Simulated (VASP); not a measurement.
# Mg (Amm2) in VASP: a series of runs

The runs below take Mg through single point, relaxation of cell and atoms, with PBE.

Everything below comes from runs of VASP 6.6.1. Logs are shortened: lines on timing, memory, paths and dates and some standing lists are left out, and cuts for length are marked.

### Step 1. The cell of the first run

It takes space group Amm2 (No. 38, orthorhombic). The conventional cell has a = 5.049 Å, b = 3.139 Å, c = 15.740 Å, α = 90.00°, β = 90.00°, γ = 90.00°. Mg (site symmetry mm2) has 10 Mg at 3.03 to 3.14 Å within 4.0 Å. Mg (site symmetry mm2) has 8 Mg at 3.06 to 3.25 Å within 4.0 Å. Mg (site symmetry mm2) has 8 Mg at 3.03 to 4.07 Å within 4.1 Å. Mg (site symmetry mm2) has 10 Mg at 3.03 to 4.07 Å within 4.1 Å.

### Step 2. Single point, PBE (atoms taken out, then relaxed in part)

Contents of INCAR:

```
SYSTEM = Mg
ALGO = Fast
EDIFF = 1E-6
ENCUT = 520
GGA = PE
ISIF = 2
ISMEAR = 0
LASPH = .TRUE.
LCHARG = .TRUE.
LELF = .TRUE.
LREAL = .FALSE.
LVHAR = .TRUE.
LWAVE = .FALSE.
NBANDS = 12
NELM = 60
PREC = Accurate
SIGMA = 0.1
```

Contents of KPOINTS:

```
k-points
0
G
  8 12 12
  0 0 0
```

Contents of POSCAR:

```
Mg
1.0
    5.0491078973      0.0000000000      0.0000000000
    0.0000000000      1.5696413935      7.8698312501
    0.0000000000     -1.5696413935      7.8698312501
Mg
4
Direct
    0.0000000000      1.0031764274      1.0031764274
    0.0000000000      0.6719148943      0.6719148943
    0.0000000000      0.3388199027      0.3388199027
    0.5000000000      0.5417886845      0.5417886845
```

Potentials or basis: VASP PAW PBE potentials, release 64 (Mg).

The run is started by

```sh
$ cat potpaw_PBE.64/Mg/POTCAR > POTCAR
$ mpirun -np 1 vasp_std > vasp.out
```

OUTCAR:

```text
SYSTEM = Mg
   EDIFF = 1E-6
   ENCUT = 520
   GGA = PE
   ISIF = 2
   ISMEAR = 0
   LASPH = .TRUE.
   LREAL = .FALSE.
   NELM = 60
   PREC = Accurate

 ion  position               nearest neighbor table
   1  0.000  0.003  0.003-   3 3.03   3 3.03   4 3.03   4 3.03   4 3.03   4 3.03   2 3.09   2 3.09

   2  0.000  0.672  0.672-   3 3.06   3 3.06   1 3.09   1 3.09   4 3.25   4 3.25
   3  0.000  0.339  0.339-   1 3.03   1 3.03   2 3.06   2 3.06
   4  0.500  0.542  0.542-   1 3.03   1 3.03   1 3.03   1 3.03   2 3.25   2 3.25

  LATTYP: Found a base centered orthorhombic cell.
 ALAT       =     3.1392827870
 B/A-ratio  =     5.0137765751
 C/A-ratio  =     1.6083635148

  Lattice vectors:

 A1 = (   0.0000000000,   1.5696413935,  -7.8698312501)
 A2 = (   0.0000000000,   1.5696413935,   7.8698312501)
 A3 = (   5.0491078973,   0.0000000000,   0.0000000000)

Analysis of symmetry for initial positions (statically):
=====================================================================
 Subroutine PRICEL returns:
 Original cell was already a primitive cell.

 Routine SETGRP: Setting up the symmetry group for a
 base centered orthorhombic supercell.

 Subroutine GETGRP returns: Found  4 space group operations
 (whereof  4 operations were pure point group operations)
 out of a pool of  8 trial point group operations.

The static configuration has the point symmetry C_2v.

Analysis of symmetry for dynamics (positions and initial velocities):
=====================================================================
 Subroutine PRICEL returns:
 Original cell was already a primitive cell.

 Routine SETGRP: Setting up the symmetry group for a
 base centered orthorhombic supercell.

 Subroutine GETGRP returns: Found  4 space group operations
 (whereof  4 operations were pure point group operations)
 out of a pool of  8 trial point group operations.

The dynamic configuration has the point symmetry C_2v.

 Subroutine INISYM returns: Found  4 space group operations
 (whereof  4 operations are pure point group operations),
 and found     1 'primitive' translations

----------------------------------------------------------------------------------------

                                     Primitive cell

  volume of cell :     124.7414

  direct lattice vectors                    reciprocal lattice vectors
     5.049107897  0.000000000  0.000000000     0.198054789  0.000000000  0.000000000
     0.000000000  1.569641393  7.869831250     0.000000000  0.318544097  0.063533764
     0.000000000 -1.569641393  7.869831250     0.000000000 -0.318544097  0.063533764

  length of vectors
     5.049107897  8.024837569  8.024837569     0.198054789  0.324818227  0.324818227

  position of ions in fractional coordinates (direct lattice)
     0.000000000  0.003176427  0.003176427
     0.000000000  0.671914894  0.671914894
     0.000000000  0.338819903  0.338819903
     0.500000000  0.541788684  0.541788684

  ion indices of the primitive-cell ions
   primitive index   ion index
                 1           1
                 2           2
                 3           3
                 4           4

----------------------------------------------------------------------------------------

 KPOINTS: k-points

Automatic generation of k-mesh.
 Grid dimensions read from file:
 generate k-points for:    8   12   12

 Generating k-lattice:

  Cartesian coordinates                     Fractional coordinates (reciprocal lattice)
     0.024756849  0.000000000  0.000000000     0.125000000  0.000000000  0.000000000
     0.000000000  0.026545341  0.005294480     0.000000000  0.083333333 -0.000000000
     0.000000000 -0.026545341  0.005294480     0.000000000 -0.000000000  0.083333333

  Length of vectors
     0.024756849  0.027068186  0.027068186

  Shift w.r.t. Gamma in fractional coordinates (k-lattice)
     0.000000000  0.000000000  0.000000000

 Subroutine IBZKPT returns following result:
 ===========================================

 Found    215 irreducible k-points:

 Following reciprocal coordinates:
            Coordinates               Weight
  0.000000  0.000000  0.000000      1.000000
  0.125000  0.000000  0.000000      2.000000
  0.250000  0.000000  0.000000      2.000000
  0.375000  0.000000  0.000000      2.000000
  0.500000  0.000000  0.000000      1.000000
  0.000000  0.083333  0.000000      4.000000
[... 16 lines left out ...]
  0.250000  0.333333  0.000000      8.000000
  0.375000  0.333333  0.000000      8.000000
 [... further k-points ...]
   k-points           NKPTS =    215   k-points in BZ     NKDIM =    215   number of bands    NBANDS=     12
   number of dos      NEDOS =    301   number of ions     NIONS =      4
   total plane-waves  NPLWV = 144000
   dimension x,y,z NGX =    40 NGY =   60 NGZ =   60
   dimension x,y,z NGXF=    80 NGYF=  120 NGZF=  120
   ions per type =               4
   NGX,Y,Z   is equivalent  to a cutoff of  13.17, 12.43, 12.43 a.u.
   NGXF,Y,Z  is equivalent  to a cutoff of  26.34, 24.86, 24.86 a.u.
 SYSTEM =  Mg
   PREC   = accura    normal or accurate (medium, high low for compatibility)
   ISTART =      0    job   : 0-new  1-cont  2-samecut
   ICHARG =      2    charge: 1-file 2-atom 10-const
   ISPIN  =      1    spin polarized calculation?
   LNONCOLLINEAR =      F non collinear calculations
   LSORBIT =      F    spin-orbit coupling
   LASPH  =      T    aspherical Exc in radial PAW
   ENCUT  =  520.0 eV  38.22 Ry    6.18 a.u.   9.39 14.92 14.92*2*pi/ulx,y,z
   NELM   =     60;   NELMIN=  2; NELMDL= -5     # of ELM steps
   EDIFF  = 0.1E-05   stopping-criterion for ELM
   LREAL  =      F    real-space projection
   EDIFFG = 0.1E-04   stopping-criterion for IOM
   NSW    =      0    number of steps for IOM
   IBRION =     -1    ionic relax: 0-MD 1-quasi-New 2-CG
   NFREE  =      0    steps in history (QN), initial steepest desc. (CG)
   ISIF   =      2    stress and relaxation
   ISYM   =      2    0-nonsym 1-usesym 2-fastsym
   POTIM  = 0.5000    time-step for ionic-motion
   TEBEG  =    0.0;   TEEND  =   0.0 temperature during run
   PSTRESS=    0.0 pullay stress
   NELECT =       8.0000    total number of electrons
   NUPDOWN=      -1.0000    fix difference up-down
   EMIN   =  10.00;   EMAX   =-10.00  energy-range for DOS
   EFERMI =   0.00;   METHOD = LEGACY
   ISMEAR =     0;   SIGMA  =   0.10  broadening in eV -4-tet -1-fermi 0-gaus
   EFERMI_NEDOS =   21; number of points for ismear=-14 and -15
   IALGO  =     68    algorithm
   IMIX   =      4    mixing-type and parameters
     AMIX     =   0.40;   BMIX     =  1.00
     AMIX_MAG =   1.60;   BMIX_MAG =  1.00
  volume/ion in A,a.u.               =      31.19       210.45
  Fermi-wavevector in a.u.,A,eV,Ry     =   0.655292  1.238322  5.842440  0.429407
  Thomas-Fermi vector in A             =   1.726121
   LORBIT       =      0    0 simple, 1 ext, 2 COOP (PROOUT), +10 PAW based schemes
   GGA     = PE    functional components
   LHFCALC =     F    Hartree Fock is set to
   AEXX    =    0.0000 exact exchange contribution
   IVDW    =     0    specifies the selected vdW correction
   LEPSILON=     F    determine dielectric tensor
   LRPA    =     F    only Hartree local field effects (RPA)
 non-spin polarized calculation
 RMM-DIIS sequential band-by-band and
 Gauss-broadening in eV      SIGMA  =   0.10
  energy-cutoff  :      520.00
  volume of cell :      124.74
 maximum number of plane-waves:      3392
 NGX is ok and might be reduce to    40
   NGX = 19   NGY = 29   NGZ = 29

 number of electron       8.0000000 magnetization

 Free energy of the ion-electron system (eV)
  ---------------------------------------------------
  ext. energy  EPLUGINS =         0.00000000
  ---------------------------------------------------
  free energy    TOTEN  =        -4.81760556 eV

  energy without entropy =       -4.80947767  energy(sigma->0) =       -4.81354162

 E-fermi :   1.0618     XC(G=0):  -7.3111

 val. band max:        1.0478742311   @ k =   0.5000   0.0000   0.0000
 cond. band min:       1.0670104788   @ k =   0.3750   0.1667   0.0000
 fundamental gap:      0.0191362476
 Fermi energy:         1.0617693159

 k-point     1 :       0.0000    0.0000    0.0000
  band No.  band energies     occupation
      1      -5.0407      2.00000
      2      -2.4464      2.00000
      3      -2.1712      2.00000
      4       0.4754      2.00000
      5       1.4460      0.00000
      6       3.4798      0.00000
      7       3.5490      0.00000
      8       3.5711      0.00000
      9       4.7090      0.00000
     10       4.9321      0.00000
     11       5.7609      0.00000
     12       9.3665      0.00000

 k-point     2 :       0.1250    0.0000    0.0000
  band No.  band energies     occupation
      1      -4.9589      2.00000
      2      -2.4060      2.00000
      3      -2.1033      2.00000
      4      -0.3856      2.00000
      5       2.4168      0.00000
      6       2.5621      0.00000
      7       2.8514      0.00000
      8       4.3173      0.00000
      9       4.8449      0.00000
     10       5.6958      0.00000
     11       6.2678      0.00000
     12       9.1781      0.00000

 k-point     3 :       0.2500    0.0000    0.0000
  band No.  band energies     occupation
      1      -4.7218      2.00000
      2      -2.3445      2.00000
      3      -1.9138      2.00000
      4      -1.3606      2.00000
      5       1.5530      0.00000
      6       1.9364      0.00000
      7       3.9659      0.00000
      8       4.7977      0.00000
      9       5.0302      0.00000
     10       7.0698      0.00000
     11       7.4766      0.00000
     12       8.4680      0.00000
[... 286 lines left out ...]
 k-point    23 :       0.2500    0.3333    0.0000
  band No.  band energies     occupation
      1      -3.0041      2.00000
      2      -1.1338      2.00000
      3      -0.0254      2.00000
      4       0.5034      2.00000
      5       1.9977      0.00000
      6       2.6689      0.00000
      7       3.3218      0.00000
      8       4.0781      0.00000
      9       4.6750      0.00000
     10       5.4073      0.00000
     11       5.6951      0.00000
     12       6.3180      0.00000

 k-point    24 :       0.3750    0.3333    0.0000
  band No.  band energies     occupation
      1      -2.6581      2.00000
      2      -1.0471      2.00000
      3      -0.6604      2.00000
      4       0.6237      2.00000
      5       2.0098      0.00000
      6       2.3850      0.00000
      7       3.4000      0.00000
      8       3.4694      0.00000
      9       4.1099      0.00000
     10       5.4829      0.00000
     11       6.2340      0.00000
     12       6.5993      0.00000

 [... further k-points ...]
[... 5 lines left out ...]
  --------------------------------------------------------------------------------------
  -------------------------------------------------------------------------------------
  Total       -0.0387087     -0.0968047     -0.0351377      0.0000000      0.0000000      0.0000000
  in kB       -0.4971744     -1.2433590     -0.4513081      0.0000000      0.0000000      0.0000000
  external PRESSURE =      -0.7306139 kB  Pullay stress =       0.0000000 kB

 VOLUME and BASIS-vectors are now :
 -----------------------------------------------------------------------------
  energy-cutoff  :      520.00
  volume of cell :      124.74
      direct lattice vectors                 reciprocal lattice vectors
     5.049107897  0.000000000  0.000000000     0.198054789  0.000000000  0.000000000
     0.000000000  1.569641393  7.869831250     0.000000000  0.318544097  0.063533764
     0.000000000 -1.569641393  7.869831250     0.000000000 -0.318544097  0.063533764

 POSITION                                       TOTAL-FORCE (eV/Angst)
 -----------------------------------------------------------------------------------
      0.00000      0.00000      0.05000         0.000000      0.000000      0.005106
      0.00000      0.00000     10.57571         0.000000      0.000000     -0.015258
      0.00000      0.00000      5.33291         0.000000      0.000000      0.010691
      2.52455      0.00000      8.52757         0.000000      0.000000     -0.000539
 -----------------------------------------------------------------------------------
    total drift:                               -0.000000      0.000000      0.000022

  FREE ENERGIE OF THE ION-ELECTRON SYSTEM (eV)
  ---------------------------------------------------
  free  energy   TOTEN  =        -4.8176055595 eV

  energy  without entropy=       -4.8094776726  energy(sigma->0) =       -4.81354162
```

It took 3.7 min on 1 thread of Intel Xeon 6975P-C (Granite Rapids), shared host; peak memory 0.55 GiB.

What came out:

```
Free energy            : -4.8176 eV
Pressure               : -0.1 GPa
Largest force          : 0.015 eV/Å
Band gap on the k mesh : zero (bands 4 and 5 overlap by 2.23 eV)
```

Forces in eV/Å, atoms in the order of the input:
```
Mg   0.000  0.000  0.005
Mg   0.000  0.000 -0.015
Mg   0.000  0.000  0.011
Mg   0.000  0.000 -0.001
```

Stress tensor (GPa, compression positive):
```
-0.05  0.00  0.00
 0.00 -0.12  0.00
 0.00  0.00 -0.05
```

Levels at points of the mesh, in eV from the Fermi level:
```csv
k point,band 1,band 2,band 3,band 4,band 5,band 6,band 7,band 8
"(0.00, 0.00, 0.00)",-6.10,-3.51,-3.23,-0.59,0.38,2.42,2.49,2.51
"(0.50, 0.00, 0.00)",-5.20,-3.99,-2.84,-2.59,-0.54,-0.01,3.90,4.31
"(0.00, 0.50, 0.00)",-2.42,-2.15,-0.78,-0.45,1.16,1.82,2.72,3.17
"(0.50, 0.50, 0.00)",-1.62,-1.19,-0.47,-0.37,-0.10,0.38,2.05,2.27
"(0.00, 0.50, 0.50)",-5.90,-4.70,-0.85,-0.49,-0.43,0.78,1.31,2.63
"(0.50, 0.50, 0.50)",-4.86,-4.22,-3.93,-1.39,-0.26,0.66,2.20,2.73
```

Caveat: the cell differs from its parent crystal (atoms taken out, then relaxed in part).

### Step 3. Relaxation of cell and atoms, PBE (atoms taken out)

Contents of INCAR:

```
ALGO = Fast
EDIFF = 1E-6
EDIFFG = -0.025
ENCUT = 600
GGA = PE
IBRION = 2
ISIF = 3
ISMEAR = 0
LASPH = T
LCHARG = F
LREAL = F
LWAVE = F
NELM = 60
NSW = 90
PREC = Accurate
SIGMA = 0.1
```

Contents of KPOINTS:

```
k-points
0
Gamma
  8 12 12
```

Contents of POSCAR:

```
Mg
1.0
    5.0857039620      0.0000000000      0.0000000000
    0.0000000000      1.5463690587      7.9680239319
    0.0000000000     -1.5463690587      7.9680239319
Mg
4
Direct
    0.0000000000      0.9999742056      0.9999742056
    0.0000000000      0.6710137527      0.6710137527
    0.0000000000      0.3356496674      0.3356496674
    0.5000000000      0.5490622832      0.5490622832
```

Potentials or basis: VASP PAW PBE potentials, release 64 (Mg).

The run is started by

```sh
$ cat potpaw_PBE.64/Mg/POTCAR > POTCAR
$ mpirun -np 1 vasp_std > vasp.out
```

Wall time 20 min (1 thread of Intel Xeon 6975P-C (Granite Rapids), shared host); peak memory 0.68 GiB.

The run converged. Its results:

```
Free energy                           : -4.8176 eV
Relaxed volume                        : 31.12 Å³/atom
Relaxed cell                          : a = 5.055 Å, b = 8.009 Å, c = 8.009 Å, α = 22.57°, β = 90.00°, γ = 90.00°
Space group after relaxing (to 0.1 Å) : Amm2 (No. 38)
Energy gained by relaxing             : 2.1 meV/atom
Ionic steps                           : 12
Pressure after relaxing               : 0.0 GPa
Largest force after relaxing          : 0.024 eV/Å
Band gap on the k mesh                : zero (bands 4 and 5 overlap by 2.25 eV)
```

Forces in eV/Å, atoms in the order of the input:
```
Mg   0.000  0.000  0.004
Mg   0.000  0.000  0.024
Mg   0.000  0.000 -0.016
Mg   0.000  0.000 -0.012
```

Stress tensor (GPa, compression positive):
```
-0.08  0.00  0.00
 0.00 -0.04  0.00
 0.00  0.00  0.11
```

Step by step:
| step | energy change (eV) | largest force (eV/Å) | pressure (GPa) | volume (Å³) |
| --- | --- | --- | --- | --- |
| 1 | 0.0000 | 0.0851 | -0.10 | 125.33 |
| 2 | -0.0039 | 0.0557 | -0.08 | 124.98 |
| 3 | -0.0059 | 0.0386 | -0.05 | 124.49 |
| 4 | -0.0059 | 0.0390 | -0.06 | 124.47 |
| 5 | -0.0062 | 0.0379 | 0.00 | 124.20 |
| 6 | -0.0063 | 0.0364 | 0.07 | 123.82 |
| 7 | -0.0065 | 0.0349 | 0.06 | 123.90 |
| 8 | -0.0070 | 0.0304 | 0.03 | 124.12 |
| 9 | -0.0073 | 0.0534 | -0.04 | 124.58 |
| 10 | -0.0076 | 0.0502 | -0.04 | 124.57 |
| 11 | -0.0081 | 0.0411 | -0.03 | 124.54 |
| 12 | -0.0085 | 0.0241 | 0.00 | 124.46 |

Final structure:
```cif
data_structure
_symmetry_space_group_name_H-M 'P 1'
_symmetry_Int_Tables_number 1
_cell_length_a 5.0550
_cell_length_b 8.0089
_cell_length_c 8.0089
_cell_angle_alpha 22.573
_cell_angle_beta 90.000
_cell_angle_gamma 90.000
_cell_volume 124.46
loop_
_atom_site_label
_atom_site_type_symbol
_atom_site_fract_x
_atom_site_fract_y
_atom_site_fract_z
_atom_site_occupancy
Mg1 Mg 0.00000 0.00289 0.00289 1
Mg2 Mg 0.00000 0.67117 0.67117 1
Mg3 Mg 0.00000 0.33874 0.33874 1
Mg4 Mg 0.50000 0.54290 0.54290 1
```

Levels at points of the mesh, in eV from the Fermi level:
| k point | band 2 | band 3 | band 4 | band 5 | band 6 | band 7 |
| --- | --- | --- | --- | --- | --- | --- |
| (0.00, 0.00, 0.00) | -3.50 | -3.23 | -0.61 | 0.36 | 2.42 | 2.47 |
| (0.50, 0.00, 0.00) | -4.00 | -2.84 | -2.59 | -0.55 | 0.00 | 3.93 |
| (0.00, 0.50, 0.00) | -2.15 | -0.78 | -0.44 | 1.17 | 1.83 | 2.71 |
| (0.50, 0.50, 0.00) | -1.20 | -0.47 | -0.37 | -0.10 | 0.38 | 2.06 |
| (0.00, 0.50, 0.50) | -4.70 | -0.85 | -0.51 | -0.42 | 0.75 | 1.30 |
| (0.50, 0.50, 0.50) | -4.23 | -3.94 | -1.39 | -0.25 | 0.67 | 2.21 |

Caveat: the cell differs from its parent crystal (atoms taken out).
